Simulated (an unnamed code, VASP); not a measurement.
# SnO2: VASP beside the unnamed code

File INCAR:

```
ALGO = Normal
DIPOL = 0.5 0.5 0.315
EDIFF = 1E-7
ENCUT = 520
GGA = PE
IDIPOL = 3
ISIF = 2
ISMEAR = -1
LASPH = T
LCHARG = F
LDIPOL = T
LREAL = F
LWAVE = F
NBANDS = 20
NELM = 100
PREC = Accurate
SIGMA = 0.02
```

KPOINTS

```
k-points
0
Gamma
  12 12 1
```

Contents of POSCAR:

```
SnO2
1.0
    3.2208223525      0.0000000000      0.0000000000
   -1.6104111762      2.7893139784      0.0000000000
    0.0000000000      0.0000000000     28.5336526072
Sn O
1 2
Direct
    0.0000000000      0.0000000000      0.3154170314
    0.3333333333      0.6666666667      0.3496468758
    0.6666666667      0.3333333333      0.2811871870
```

Input for the unnamed code:

```yaml
crystal:
  lattice:
    - [3.2208223525, 0.0, 0.0]
    - [-1.6104111762, 2.7893139784, 0.0]
    - [0.0, 0.0, 28.5336526072]
  atoms:
    - { symbol: Sn, position: [0.0, 0.0, 0.3154170314] }
    - { symbol: O, position: [0.3333333333, 0.6666666667, 0.3496468758] }
    - { symbol: O, position: [0.6666666667, 0.3333333333, 0.281187187] }
  periodic: [true, true, false]
kpoints:
  mp_grid: { grid: [12, 12, 1] }
  band_path:
    path:
      - [0.0, 0.0, 0.0]
      - [0.5, 0.0, 0.0]
      - [0.3333333333, 0.3333333333, 0.0]
      - [0.05, 0.0, 0.0]
      - [0.25, 0.25, 0.0]
    npoints: 1
hamiltonian:
  xc: pbe
scf:
  occupations: { method: fermi_dirac, width: 0.02 }
  n_extra_bands: 4
output:
  forces: true
  stress: true
  eigenvalues: true
  write_density: true
  write_potential: true
  elf: true
  volumetric_format: npy
```

Change from the starting cell: hydrostatic strain +1.0%.

Alike in both runs: task single point; functional PBE; k mesh 12 × 12 × 1; occupations fermi-dirac, width 0.02 eV; no spin polarisation.

|  | VASP | unnamed code |
| --- | --- | --- |
| version | VASP 6.6.1 | unnamed code |
| potentials or method | VASP PAW PBE potentials, release 64 (Sn_d, O) | plane waves, PAW |
| plane-wave cutoff (eV) | 520 | 420 |
| valence electrons in the cell | 26 | 26 |

|  | VASP | unnamed code | unnamed code less VASP |
| --- | --- | --- | --- |
| gap on the k mesh at the Fermi level (eV) | 2.67 | 2.69 | +0.022 |
| rms of the force components (eV/Å) | 0.268 | 0.244 | -0.0241 |

Atom by atom the forces differ by 0.024 eV/Å (rms over components). The unnamed code's warnings: xc potential rough in thin density.

Run times:

|  | VASP | unnamed code |
| --- | --- | --- |
| wall time | not given | 1.5 s |
| run on | 1 core | 4 threads |
| processor | Intel Xeon 8259CL | AMD EPYC 9R45 (Zen 5) |
| launch command | `mpirun -np 1 vasp_std > vasp.out` | `dft run input.yaml --threads 4 --pin off --max-ram 5529MiB --backend cpu --events-out ev --progress --plain --runs-dir out` |

Each time is that of a single run on a shared host, so it is rough. A time includes anything else that the run computed. The unnamed code was a development build. These times show the scale of the cost.
